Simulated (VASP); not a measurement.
# GaMo (P-6m2) in VASP: further runs

The runs below take GaMo through single point, relaxation of cell and atoms, with PBE.

All numbers are computed with VASP 6.6.1; they aren't measurements. Logs are shortened: lines on timing, memory, paths and dates and some standing lists are left out, and cuts for length are marked.

## Step 1: The cell of the first run

The structure is hexagonal, space group P-6m2 (No. 187). Conventional cell: a = 3.257 Å, b = 3.257 Å, c = 3.176 Å, α = 90.00°, β = 90.00°, γ = 120.00°. Within 3.3 Å of Ga (site symmetry -6m2) lie 6 Mo at 2.46 Å and 8 Ga at 3.18 to 3.26 Å. Mo (site symmetry -6m2) has 6 Ga at 2.46 Å and 8 Mo at 3.18 to 3.26 Å within 3.3 Å.

## Step 2: Single point, PBE

The input, INCAR:

```
SYSTEM = GaMo
PREC     = Accurate       ! precision mode
ENCUT    = 520            ! plane-wave cutoff, eV
EDIFF    = 1E-6           ! SCF threshold, eV
ISMEAR   = 0              ! smearing method
SIGMA    = 0.1            ! smearing width, eV
LREAL    = .FALSE.        ! projectors in reciprocal space
LASPH    = .TRUE.         ! aspherical terms in the spheres
NELM     = 100            ! most SCF steps
ALGO     = Normal         ! electronic algorithm
ISIF     = 2              ! what is computed and relaxed
LWAVE    = .FALSE.        ! write WAVECAR
LCHARG   = .FALSE.        ! write CHGCAR
GGA      = PE             ! functional
NBANDS   = 20             ! bands
```

The input, KPOINTS:

```
regular mesh
0
G
  6 6 6
  0 0 0
```

The input, POSCAR:

```
GaMo
1.0
    3.2566878635      0.0000000000      0.0000000000
   -1.6283439317      2.8203744220      0.0000000000
    0.0000000000      0.0000000000      3.1764059315
Ga Mo
1 1
Direct
    0.0000000000      0.0000000000      0.0000000000
    0.6666666667      0.3333333333      0.5000000000
```

Potentials or basis: VASP PAW PBE potentials, release 64 (Ga_d, Mo_sv).

On the command line:

```sh
> cat potpaw_PBE.64/Ga_d/POTCAR potpaw_PBE.64/Mo_sv/POTCAR > POTCAR
> mpirun -np 1 vasp_std > vasp.out
```

OUTCAR:

```text
SYSTEM = GaMo
   PREC = Accurate
   ENCUT = 520
   EDIFF = 1E-6
   ISMEAR = 0
   LREAL = .FALSE.
   LASPH = .TRUE.
   NELM = 100
   ISIF = 2
   GGA = PE

 ion  position               nearest neighbor table
   1  0.000  0.000  0.000-   2 2.46   2 2.46   2 2.46   2 2.46   2 2.46   2 2.46
   2  0.667  0.333  0.500-   1 2.46   1 2.46   1 2.46   1 2.46   1 2.46   1 2.46

  LATTYP: Found a hexagonal cell.
 ALAT       =     3.2566878635
 C/A-ratio  =     0.9753485948

  Lattice vectors:

 A1 = (   3.2566878635,   0.0000000000,   0.0000000000)
 A2 = (  -1.6283439317,   2.8203744220,   0.0000000000)
 A3 = (   0.0000000000,   0.0000000000,   3.1764059315)

Analysis of symmetry for initial positions (statically):
=====================================================================
 Subroutine PRICEL returns:
 Original cell was already a primitive cell.

 Routine SETGRP: Setting up the symmetry group for a
 hexagonal supercell.

 Subroutine GETGRP returns: Found 12 space group operations
 (whereof 12 operations were pure point group operations)
 out of a pool of 24 trial point group operations.

The static configuration has the point symmetry D_3h.

Analysis of symmetry for dynamics (positions and initial velocities):
=====================================================================
 Subroutine PRICEL returns:
 Original cell was already a primitive cell.

 Routine SETGRP: Setting up the symmetry group for a
 hexagonal supercell.

 Subroutine GETGRP returns: Found 12 space group operations
 (whereof 12 operations were pure point group operations)
 out of a pool of 24 trial point group operations.

The dynamic configuration has the point symmetry D_3h.

 Subroutine INISYM returns: Found 12 space group operations
 (whereof 12 operations are pure point group operations),
 and found     1 'primitive' translations

----------------------------------------------------------------------------------------

                                     Primitive cell

  volume of cell :      29.1755

  direct lattice vectors                    reciprocal lattice vectors
     3.256687863  0.000000000  0.000000000     0.307060437  0.177281426  0.000000000
    -1.628343932  2.820374422  0.000000000     0.000000000  0.354562852  0.000000000
     0.000000000  0.000000000  3.176405932     0.000000000  0.000000000  0.314821223

  length of vectors
     3.256687863  3.256687863  3.176405932     0.354562852  0.354562852  0.314821223

  position of ions in fractional coordinates (direct lattice)
     0.000000000  0.000000000  0.000000000
     0.666666667  0.333333333  0.500000000

  ion indices of the primitive-cell ions
   primitive index   ion index
                 1           1
                 2           2

----------------------------------------------------------------------------------------

 KPOINTS: regular mesh

Automatic generation of k-mesh.
 Grid dimensions read from file:
 generate k-points for:    6    6    6

 Generating k-lattice:

  Cartesian coordinates                     Fractional coordinates (reciprocal lattice)
     0.051176740  0.029546904  0.000000000     0.166666667  0.000000000  0.000000000
     0.000000000  0.059093809  0.000000000     0.000000000  0.166666667  0.000000000
     0.000000000  0.000000000  0.052470204     0.000000000  0.000000000  0.166666667

  Length of vectors
     0.059093809  0.059093809  0.052470204

  Shift w.r.t. Gamma in fractional coordinates (k-lattice)
     0.000000000  0.000000000  0.000000000

 Subroutine IBZKPT returns following result:
 ===========================================

 Found     28 irreducible k-points:

 Following reciprocal coordinates:
            Coordinates               Weight
  0.000000  0.000000  0.000000      1.000000
  0.166667  0.000000  0.000000      6.000000
  0.333333  0.000000  0.000000      6.000000
  0.500000  0.000000  0.000000      3.000000
  0.166667  0.166667  0.000000      6.000000
  0.333333  0.166667  0.000000     12.000000
[... 16 lines left out ...]
  0.166667  0.000000  0.500000      6.000000
  0.333333  0.000000  0.500000      6.000000
 [... further k-points ...]
   k-points           NKPTS =     28   k-points in BZ     NKDIM =     28   number of bands    NBANDS=     20
   number of dos      NEDOS =    301   number of ions     NIONS =      2
   total plane-waves  NPLWV =  13824
   dimension x,y,z NGX =    24 NGY =   24 NGZ =   24
   dimension x,y,z NGXF=    48 NGYF=   48 NGZF=   48
   ions per type =               1   1
   NGX,Y,Z   is equivalent  to a cutoff of  12.25, 12.25, 12.56 a.u.
   NGXF,Y,Z  is equivalent  to a cutoff of  24.50, 24.50, 25.12 a.u.
 SYSTEM =  GaMo
   PREC   = accura    normal or accurate (medium, high low for compatibility)
   ISTART =      0    job   : 0-new  1-cont  2-samecut
   ICHARG =      2    charge: 1-file 2-atom 10-const
   ISPIN  =      1    spin polarized calculation?
   LNONCOLLINEAR =      F non collinear calculations
   LSORBIT =      F    spin-orbit coupling
   LASPH  =      T    aspherical Exc in radial PAW
   ENCUT  =  520.0 eV  38.22 Ry    6.18 a.u.   6.06  6.06  5.91*2*pi/ulx,y,z
   NELM   =    100;   NELMIN=  2; NELMDL= -5     # of ELM steps
   EDIFF  = 0.1E-05   stopping-criterion for ELM
   LREAL  =      F    real-space projection
   EDIFFG = 0.1E-04   stopping-criterion for IOM
   NSW    =      0    number of steps for IOM
   IBRION =     -1    ionic relax: 0-MD 1-quasi-New 2-CG
   NFREE  =      0    steps in history (QN), initial steepest desc. (CG)
   ISIF   =      2    stress and relaxation
   ISYM   =      2    0-nonsym 1-usesym 2-fastsym
   POTIM  = 0.5000    time-step for ionic-motion
   TEBEG  =    0.0;   TEEND  =   0.0 temperature during run
   PSTRESS=    0.0 pullay stress
   NELECT =      27.0000    total number of electrons
   NUPDOWN=      -1.0000    fix difference up-down
   EMIN   =  10.00;   EMAX   =-10.00  energy-range for DOS
   EFERMI =   0.00;   METHOD = LEGACY
   ISMEAR =     0;   SIGMA  =   0.10  broadening in eV -4-tet -1-fermi 0-gaus
   EFERMI_NEDOS =   21; number of points for ismear=-14 and -15
   IALGO  =     38    algorithm
   IMIX   =      4    mixing-type and parameters
     AMIX     =   0.40;   BMIX     =  1.00
     AMIX_MAG =   1.60;   BMIX_MAG =  1.00
  volume/ion in A,a.u.               =      14.59        98.44
  Fermi-wavevector in a.u.,A,eV,Ry     =   1.595352  3.014778 34.628830  2.545147
  Thomas-Fermi vector in A             =   2.693284
   LORBIT       =      0    0 simple, 1 ext, 2 COOP (PROOUT), +10 PAW based schemes
   GGA     = PE    functional components
   LHFCALC =     F    Hartree Fock is set to
   AEXX    =    0.0000 exact exchange contribution
   IVDW    =     0    specifies the selected vdW correction
   LEPSILON=     F    determine dielectric tensor
   LRPA    =     F    only Hartree local field effects (RPA)
 non-spin polarized calculation
 Gauss-broadening in eV      SIGMA  =   0.10
  energy-cutoff  :      520.00
  volume of cell :       29.18
 maximum number of plane-waves:       810
   NGX = 13   NGY = 13   NGZ = 11

 number of electron      26.9999996 magnetization

 Free energy of the ion-electron system (eV)
  ---------------------------------------------------
  ext. energy  EPLUGINS =         0.00000000
  ---------------------------------------------------
  free energy    TOTEN  =       -12.44998440 eV

  energy without entropy =      -12.43786942  energy(sigma->0) =      -12.44392691

 E-fermi :   9.8090     XC(G=0): -13.0068

 val. band max:        9.7438396741   @ k =   0.3333   0.3333   0.1667
 cond. band min:       9.8434132269   @ k =   0.1667   0.0000   0.1667
 fundamental gap:      0.0995735527
 Fermi energy:         9.8089771637

 k-point     1 :       0.0000    0.0000    0.0000
  band No.  band energies     occupation
      1     -50.3919      2.00000
      2     -24.4517      2.00000
      3     -24.4517      2.00000
      4     -24.3842      2.00000
      5      -4.3991      2.00000
      6      -4.2311      2.00000
[... 12 lines left out ...]
     19      19.7206      0.00000
     20      23.1835      0.00000

 k-point     2 :       0.1667    0.0000    0.0000
  band No.  band energies     occupation
      1     -50.3847      2.00000
      2     -24.5277      2.00000
      3     -24.4689      2.00000
      4     -24.3764      2.00000
      5      -4.3740      2.00000
      6      -4.2410      2.00000
[... 12 lines left out ...]
     19      20.3152      0.00000
     20      23.1976      0.00000

 k-point     3 :       0.3333    0.0000    0.0000
  band No.  band energies     occupation
      1     -50.3701      2.00000
      2     -24.6769      2.00000
      3     -24.5032      2.00000
      4     -24.3609      2.00000
      5      -4.3568      2.00000
      6      -4.2608      2.00000
[... 12 lines left out ...]
     19      20.8712      0.00000
     20      22.9924      0.00000

 k-point     4 :       0.5000    0.0000    0.0000
  band No.  band energies     occupation
      1     -50.3628      2.00000
      2     -24.7502      2.00000
      3     -24.5202      2.00000
      4     -24.3532      2.00000
      5      -4.3701      2.00000
      6      -4.2707      2.00000
[... 12 lines left out ...]
     19      20.2332      0.00000
     20      22.3144      0.00000

 k-point     5 :       0.1667    0.1667    0.0000
  band No.  band energies     occupation
      1     -50.3738      2.00000
      2     -24.6258      2.00000
      3     -24.5091      2.00000
      4     -24.3648      2.00000
      5      -4.3385      2.00000
      6      -4.2676      2.00000
[... 12 lines left out ...]
     19      21.9843      0.00000
     20      22.9709      0.00000
[... 353 lines left out ...]
      6      -4.2555      2.00000
[... 12 lines left out ...]
     19      19.3981      0.00000
     20      19.6483      0.00000

 k-point    22 :       0.0000    0.0000    0.5000
  band No.  band energies     occupation
      1     -50.3707      2.00000
      2     -24.6741      2.00000
      3     -24.4284      2.00000
      4     -24.4284      2.00000
      5      -4.2756      2.00000
      6      -4.2756      2.00000
[... 12 lines left out ...]
     19      20.7743      0.00000
     20      23.0969      0.00000

 k-point    23 :       0.1667    0.0000    0.5000
  band No.  band energies     occupation
      1     -50.3638      2.00000
      2     -24.6591      2.00000
      3     -24.4992      2.00000
      4     -24.4461      2.00000
      5      -4.2884      2.00000
      6      -4.2650      2.00000
[... 12 lines left out ...]
     19      21.7694      0.00000
     20      22.4899      0.00000

 k-point    24 :       0.3333    0.0000    0.5000
  band No.  band energies     occupation
      1     -50.3499      2.00000
      2     -24.6388      2.00000
      3     -24.6290      2.00000
      4     -24.4815      2.00000
      5      -4.3062      2.00000
      6      -4.2472      2.00000
[... 12 lines left out ...]
     19      20.6745      0.00000
     20      21.1779      0.00000

 [... further k-points ...]

------------------------ aborting loop because EDIFF is reached ----------------------------------------

  FORCE on cell =-STRESS in cart. coord.  units (eV):
  Direction    XX          YY          ZZ          XY          YZ          ZX
  --------------------------------------------------------------------------------------
  -------------------------------------------------------------------------------------
  Total        3.6768921      3.6768921      9.7874978      0.0000000     -0.0000000      0.0000000
  in kB      201.9168544    201.9168544    537.4812991      0.0000000     -0.0000000      0.0000000
  external PRESSURE =     313.7716693 kB  Pullay stress =       0.0000000 kB

 VOLUME and BASIS-vectors are now :
 -----------------------------------------------------------------------------
  energy-cutoff  :      520.00
  volume of cell :       29.18
      direct lattice vectors                 reciprocal lattice vectors
     3.256687863  0.000000000  0.000000000     0.307060437  0.177281426  0.000000000
    -1.628343932  2.820374422  0.000000000     0.000000000  0.354562852  0.000000000
     0.000000000  0.000000000  3.176405932     0.000000000  0.000000000  0.314821223

 POSITION                                       TOTAL-FORCE (eV/Angst)
 -----------------------------------------------------------------------------------
      0.00000      0.00000      0.00000        -0.000000      0.000000      0.000000
      1.62834      0.94012      1.58820         0.000000      0.000000      0.000000
 -----------------------------------------------------------------------------------
    total drift:                               -0.000001      0.000001      0.000000

  FREE ENERGIE OF THE ION-ELECTRON SYSTEM (eV)
  ---------------------------------------------------
  free  energy   TOTEN  =       -12.4499843979 eV

  energy  without entropy=      -12.4378694163  energy(sigma->0) =      -12.44392691
```

It took 5 s on 1 thread of Intel Xeon 6975P-C (Granite Rapids), shared host; peak memory 0.14 GiB.

What came out:

| Property | Result |
| --- | --- |
| Free energy | -12.4500 eV |
| Pressure | 31.4 GPa |
| Band gap on the k mesh | zero (an odd number of electrons rules out a gap without spin polarisation) |

Caveat: the k points lie up to 0.37 Å⁻¹ apart, too coarse for converged energies and pressures of a metal.

## Step 3: Single point, PBE

This run uses another cell than the first one, of 15.65 Å³/atom.

The input, INCAR:

```
ALGO = Normal
EDIFF = 1E-7
ENCUT = 520
GGA = PE
ISIF = 2
ISMEAR = 0
LASPH = True
LCHARG = False
LREAL = False
LWAVE = False
NBANDS = 20
NELM = 100
PREC = Accurate
SIGMA = 0.1
```

The input, KPOINTS:

```
k-points
0
Gamma
  6 6 6
```

The input, POSCAR:

```
GaMo
1.0
    2.8760262827      0.0000000000      0.0000000000
   -1.4380131413      2.4907118228      0.0000000000
    0.0000000000      0.0000000000      4.3695808518
Ga Mo
1 1
Direct
    0.0000000000      0.0000000000      0.0000000000
    0.6666666667      0.3333333333      0.5000000000
```

Potentials or basis: VASP PAW PBE potentials, release 64 (Ga_d, Mo_sv).

On the command line:

```sh
> cat potpaw_PBE.64/Ga_d/POTCAR potpaw_PBE.64/Mo_sv/POTCAR > POTCAR
> mpirun -np 1 vasp_std > vasp.out
```

Wall time 6.7 s (1 thread of Intel Xeon 6975P-C (Granite Rapids), shared host); peak memory 0.15 GiB.

It converged, with:

```yaml
Free_energy: -13.8123 eV
Pressure: 0.2 GPa
Band_gap_on_the_k_mesh: zero (an odd number of electrons rules out a gap without spin polarisation)
```

Stress tensor (GPa, compression positive):
```
0.13 0.00 0.00
0.00 0.13 0.00
0.00 0.00 0.34
```

Levels at points of the mesh, in eV from the Fermi level:
```tsv
k point	band 11	band 12	band 13	band 14	band 15	band 16
(0.00, 0.00, 0.00)	-3.84	-1.52	-0.60	-0.60	1.66	1.66
(0.50, 0.00, 0.00)	-3.97	-3.54	-2.96	0.82	3.63	4.29
(0.00, 0.00, 0.50)	-6.11	-2.17	-0.51	-0.51	1.49	1.49
(0.50, 0.00, 0.50)	-3.95	-3.07	-0.20	0.16	0.89	2.86
```

Caveat: the k points lie up to 0.42 Å⁻¹ apart, too coarse for converged energies and pressures of a metal.

(Continued in part 2 of 2.)

The gap in the log of VASP goes by the Fermi energy; the results here count the filled bands.